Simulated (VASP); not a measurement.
Set up this calculation in VASP 6.6.1, as the native input.

```yaml
Task: single point
Functional: PBEsol
Potentials_or_basis: VASP PAW PBE potentials, release 64 (In_d, Sb)
Cutoff: 500 eV
k_mesh: 4 × 4 × 4
Occupations: gaussian, width 0.1 eV
Spin: no spin polarisation
Dipole_correction: no
Further_INCAR_settings: ALGO = Normal; EDIFF = 1e-06; NBANDS = 26
```

The structure of InSb lies in POSCAR:

```
InSb
1.0
    4.5529599307      0.0000000000      0.0000000000
    0.0000000000      6.4388576829      0.0000000000
    0.0000000000      0.0000000000      4.6784717259
In Sb
2 2
Direct
    0.0000000000      0.0000000000      0.0000000000
    0.5000000000      0.5000000000      0.5000000000
    0.0000000000      0.2500000000      0.5000000000
    0.5000000000      0.7500000000      0.0000000000
```

One way to write it, as run:

INCAR

```
PREC     = Accurate       # precision mode
ENCUT    = 500            # plane-wave cutoff, eV
EDIFF    = 1E-6           # SCF threshold, eV
ISMEAR   = 0              # smearing method
SIGMA    = 0.1            # smearing width, eV
LREAL    = False          # projectors in reciprocal space
LASPH    = True           # aspherical terms in the spheres
NELM     = 120            # most SCF steps
ALGO     = Normal         # electronic algorithm
ISIF     = 2              # what is computed and relaxed
LWAVE    = False          # write WAVECAR
LCHARG   = False          # write CHGCAR
GGA      = PS             # functional
NBANDS   = 26             # bands
GGA_COMPAT= False
```

KPOINTS

```
Automatic mesh
0
Gamma
  4 4 4
```

Potentials or basis: VASP PAW PBE potentials, release 64 (In_d, Sb).

Launch:

```console
$ cat potpaw_PBE.64/In_d/POTCAR potpaw_PBE.64/Sb/POTCAR > POTCAR
$ mpirun -np 1 vasp_std > vasp.out
```

Results of the run:

- Pressure: 0.7 GPa
- Largest force: 0.214 eV/Å
- Band gap on the k mesh: 0.04 eV

Caveat: semilocal functionals underestimate gaps, and a narrow one can read as zero; the PAW data sets were made with another functional, which shifts forces and pressure a little; spin-orbit coupling is left out, which moves the levels of the heavy elements.

Wall time 74 s on 1 thread of AMD EPYC 9755 128-Core Processor, with other jobs on the host, peak memory 0.24 GiB.
